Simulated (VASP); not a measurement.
Crystal: BaF2.

```xyz
3
Lattice="0.0000 3.0972 3.0972 3.0972 0.0000 3.0972 3.0972 3.0972 0.0000" Properties=species:S:1:pos:R:3 pbc="T T T"
Ba    0.0000    0.0000    0.0000
F     1.5486    1.5486    1.5486
F     4.6457    4.6457    4.6457
```

Base run:

* Program: VASP 6.6.1
* Functional: PBE
* Potentials or basis: VASP PAW PBE potentials, release 64 (Ba_sv, F)
* Cutoff: 600 eV
* k mesh: 8 × 8 × 8
* Occupations: gaussian, width 0.01 eV
* Spin: no spin polarisation

Its results: band gap on the k mesh 6.78 eV (least direct gap 6.86 eV); pressure 2.5 GPa.

Q: The run is repeated on the same cell with these changes: k mesh from 8 × 8 × 8 to 2 × 2 × 2. What comes out?

A: Band gap on the k mesh 6.83 eV; pressure 3.0 GPa.

Caveats: some runs use coarse meshes; spin-orbit coupling is left out, which moves the levels of the heavy elements.

A k mesh can miss the band edges.

Of two timed runs behind this (PBE single point; inputs of 3 atoms), the shorter took 8 s of wall time and the longer 39 s, on one MPI rank of Intel Xeon Platinum 8488C (Sapphire Rapids). Launch command: `mpirun -np 1 vasp_std > vasp.out`. The hosts were shared with other jobs.
